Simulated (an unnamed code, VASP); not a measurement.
## NaB in VASP and in the unnamed code

```
CELL_PARAMETERS angstrom
2.93633 0.00000 0.00000
-1.46816 2.54293 0.00000
0.00000 0.00000 4.65605
ATOMIC_POSITIONS crystal
Na 0.00000 0.00000 0.00000
B 0.33333 0.66667 0.50000
```

Alike in both runs: task relaxation of cell and atoms; functional PBE; k mesh 6 × 6 × 4; occupations gaussian, width 0.1 eV; no spin polarisation.

|  | VASP | unnamed code |
| --- | --- | --- |
| version | VASP 6.6.1 | unnamed code |
| potentials or method | VASP PAW PBE potentials, release 64 (Na_pv, B) | scalar-relativistic, plane waves, PAW |
| plane-wave cutoff (eV) | 500 | 420 |
| valence electrons in the cell | 10 | 12 |

```csv
,VASP,unnamed code,unnamed code less VASP
"gap on the k mesh at the Fermi level, each at its own relaxed structure (eV)",none,none,-
relaxed volume (Å³/atom),15.13,15.10,-0.034
relaxed length of the cell vector where the two differ most in proportion (Å),2.825,2.821,-0.0038
```

A gap of «none» marks a metal or a gap that the smearing closes. VASP's potentials hold 10 valence electrons a cell and the unnamed code's 12, so a difference there can come from the potentials and not from the codes.

The k mesh is coarse, so the values compare programs but aren't converged.

Cost of the runs:

|  | VASP | unnamed code |
| --- | --- | --- |
| wall time | not given | 4.5 s |
| run on | 1 core | 1 thread |
| processor | AMD EPYC (Zen 3) | Arm Neoverse V1 |
| launch command | `mpirun -np 1 vasp_std > vasp.out` | `dft run input.yaml --threads 1 --pin off --max-ram 2560MiB --backend cpu --events-out ev --progress --plain --runs-dir out` |

Each run was timed once on a host shared with other jobs, which can slow it. The unnamed code's time covers its whole relaxation, of 5 steps. The unnamed code was a development build.
